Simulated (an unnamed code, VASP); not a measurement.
## One calculation of CsBr, two programs

The input INCAR:

```
SYSTEM = CsBr
PREC = Accurate
ENCUT = 500
EDIFF = 1E-6
ISMEAR = 0
SIGMA = 0.01
LREAL = .FALSE.
LASPH = .TRUE.
NELM = 120
ALGO = Normal
ISIF = 2
LWAVE = .FALSE.
LCHARG = .FALSE.
GGA = CA
NBANDS = 15
GGA_COMPAT = .FALSE.
```

KPOINTS

```
Automatic mesh
0
G
  6 6 6
  0 0 0
```

The input POSCAR:

```
CsBr
1.0
    4.3195965033      0.0000000000      0.0000000000
    0.0000000000      4.3195965033      0.0000000000
    0.0000000000      0.0000000000      4.3195965033
Cs Br
1 1
Direct
    0.0000000000      0.0000000000      0.0000000000
    0.5000000000      0.5000000000      0.5000000000
```

Input for the unnamed code:

```yaml
crystal:
  lattice:
    - [4.3195965033, 0.0, 0.0]
    - [0.0, 4.3195965033, 0.0]
    - [0.0, 0.0, 4.3195965033]
  atoms:
    - { symbol: Cs, position: [0.0, 0.0, 0.0] }
    - { symbol: Br, position: [0.5, 0.5, 0.5] }
kpoints:
  mp_grid: { grid: [6, 6, 6] }
  band_path:
    path: [[0.0, 0.0, 0.0], [0.0, 0.5, 0.0], [0.5, 0.5, 0.0], [0.5, 0.5, 0.5]]
    npoints: 1
hamiltonian:
  xc: lda
scf:
  occupations: { method: fixed }
  n_extra_bands: 4
output:
  forces: true
  stress: true
  eigenvalues: true
  write_density: true
  write_potential: true
  elf: true
  volumetric_format: npy
```

Alike in both runs: task single point; functional LDA; k mesh 6 × 6 × 6; no spin polarisation.

|  | VASP | unnamed code |
| --- | --- | --- |
| version | VASP 6.6.1 | unnamed code |
| potentials or method | VASP PAW LDA potentials, release 64 (Cs_sv, Br) | plane waves, PAW |
| plane-wave cutoff (eV) | 500 | 420 |
| occupations | gaussian, width 0.01 eV | fixed |
| valence electrons in the cell | 16 | 16 |

```tsv
	VASP	unnamed code	unnamed code less VASP
gap on the k mesh at the Fermi level (eV)	4.05	4.05	-0.006
pressure (GPa)	-1.9	-1.9	-0.05
```

LDA's correlation is that of Perdew and Zunger in VASP and of Perdew and Wang (1992) in the unnamed code.

Neither program's run includes spin-orbit coupling.

Time and hardware:

|  | unnamed code | VASP |
| --- | --- | --- |
| wall time | 1.4 s | not given |
| run on | 2 threads | 1 core |
| processor | not recorded | Intel Xeon 8259CL |
| launch command | `dft run input.yaml --threads 2 --pin off --max-ram 2211MiB --backend cpu --events-out ev --progress --plain --runs-dir out` | `mpirun -np 1 vasp_std > vasp.out` |

Each run was timed once on a shared host, so it is rough. A time includes anything else that the run computed. The unnamed code was a development build. These times show the scale of the cost.
